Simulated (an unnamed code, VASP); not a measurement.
**MgW2Br4O4: VASP beside the unnamed code**

The input INCAR:

```
PREC = Accurate ; ENCUT = 840
EDIFF = 1E-6 ; ISMEAR = 0
SIGMA = 0.1 ; LREAL = False
LASPH = True ; NELM = 120
ALGO = Normal ; ISIF = 2
LWAVE = False ; LCHARG = False
GGA = PE ; NBANDS = 56
GGA_COMPAT = False
```

KPOINTS

```
Automatic mesh
0
Gamma
  6 2 4
```

The input POSCAR:

```
MgW2Br4O4
1.0
    3.8578232664      0.0000000000      0.0000000000
    0.0000000000      8.4808919300      0.0000000000
   -0.0119060088      0.0000000000      7.7552361765
Mg W Br O
1 2 4 4
Direct
    0.4993108400      0.5000000000      0.2044046200
    0.0013945000      0.0000000000      0.9677061800
    0.9985279300      0.0000000000      0.4646644000
    0.0034773300      0.3147920700      0.9840945700
    0.0034773300      0.6852079300      0.9840945700
    0.9970343300      0.3139349500      0.4475965200
    0.9970343300      0.6860650500      0.4475965200
    0.5010969100      0.0000000000      0.9656719900
    0.9997847200      0.0000000000      0.7084382400
    0.4987986700      0.0000000000      0.4658200300
    0.0000630900      0.0000000000      0.2224853600
```

Input for the unnamed code:

```yaml
crystal:
  lattice:
    - [3.8578232664, 0.0, 0.0]
    - [0.0, 8.48089193, 0.0]
    - [-0.0119060088, 0.0, 7.7552361765]
  atoms:
    - { symbol: Mg, position: [0.49931084, 0.5, 0.20440462] }
    - { symbol: W, position: [0.0013945, 0.0, 0.96770618] }
    - { symbol: W, position: [0.99852793, 0.0, 0.4646644] }
    - { symbol: Br, position: [0.00347733, 0.31479207, 0.98409457] }
    - { symbol: Br, position: [0.00347733, 0.68520793, 0.98409457] }
    - { symbol: Br, position: [0.99703433, 0.31393495, 0.44759652] }
    - { symbol: Br, position: [0.99703433, 0.68606505, 0.44759652] }
    - { symbol: O, position: [0.50109691, 0.0, 0.96567199] }
    - { symbol: O, position: [0.99978472, 0.0, 0.70843824] }
    - { symbol: O, position: [0.49879867, 0.0, 0.46582003] }
    - { symbol: O, position: [6.309e-05, 0.0, 0.22248536] }
basis:
  ecutwfc: 420
kpoints:
  mp_grid: { grid: [6, 2, 4] }
hamiltonian:
  xc: pbe
scf:
  occupations: { method: gaussian, width: 0.1 }
  lower_state_search: "off"
output:
  forces: true
  stress: true
  eigenvalues: true
```

Alike in both runs: task single point; functional PBE; k mesh 6 × 2 × 4; occupations gaussian, width 0.1 eV; no spin polarisation.

|  | VASP | unnamed code |
| --- | --- | --- |
| version | VASP 6.6.1 | unnamed code |
| potentials or method | VASP PAW PBE potentials, release 64 (Mg_sv, W_sv, Br, O) | scalar-relativistic, plane waves, PAW |
| plane-wave cutoff (eV) | 840 | 420 |
| valence electrons in the cell | 90 | 90 |

|  | VASP | unnamed code | unnamed code less VASP |
| --- | --- | --- | --- |
| gap on the k mesh at the Fermi level (eV) | none | none | - |
| pressure (GPa) | -3.7 | -4.1 | -0.42 |
| traceless stress, the component that is largest in VASP (GPa) | 1.72 | 2.16 | +0.436 |
| rms of the force components (eV/Å) | 0.425 | 0.407 | -0.0183 |

Atom by atom the forces differ by 0.020 eV/Å (rms over components). A gap of «none» marks a metal or a gap that the smearing closes.

The k mesh is coarse, so the values compare programs but aren't converged. Neither program's run includes spin-orbit coupling.

How long it took:

|  | VASP | unnamed code |
| --- | --- | --- |
| wall time | not given | 37 s |
| run on | 1 core | 1 thread |
| processor | AMD EPYC 9R45 (Zen 5) | Arm Neoverse V1 |
| launch command | `mpirun -np 1 vasp_std > vasp.out` | `dft run input.yaml --threads 1 --pin off --max-ram 2560MiB --backend cpu --events-out ev --progress --plain --runs-dir out` |

Each time is that of a single run on a host shared with other jobs, which can slow it. A run may also have computed things that aren't shown. The unnamed code was a development build. These times show the scale of the cost.
